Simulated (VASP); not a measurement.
A run of VASP 6.6.1 is set up as follows.

INCAR

```
ALGO = Normal ; EDIFF = 1E-6
ENCUT = 600 ; GGA = CA
GGA_COMPAT = F ; ISIF = 2
ISMEAR = -1 ; LASPH = T
LCHARG = T ; LELF = T
LREAL = F ; LVHAR = T
LWAVE = F ; NBANDS = 11
NELM = 120 ; PREC = Accurate
SIGMA = 0.01
```

File KPOINTS:

```
k-points
0
Gamma
  16 16 16
```

POSCAR

```
Ni
1.0
    0.0000000000      1.7104399105      1.7104399105
    1.7104399105      0.0000000000      1.7104399105
    1.7104399105      1.7104399105      0.0000000000
Ni
1
Direct
    0.0000000000      0.0000000000      0.0000000000
```

Potentials or basis: VASP PAW LDA potentials, release 64 (Ni).

The run is started by

```sh
$ cat potpaw_LDA.64/Ni/POTCAR > POTCAR
$ mpirun -np 1 vasp_std > vasp.out
```

Question: What does it give for the pressure?

Answer: -0.8 GPa.

Question: Predict the band gap on the k mesh.

Answer: Zero (band 5 reaches 10.33 eV, above the bottom of band 6 at 9.25 eV).

Caveat: the run has no spin polarisation. Spin polarisation is off, so any magnetic state and its effect on volume and gap are missing.

Timing: the LDA single point behind this took 28 s of wall time on one MPI rank of Intel Xeon 8259CL. The host was shared with other jobs.
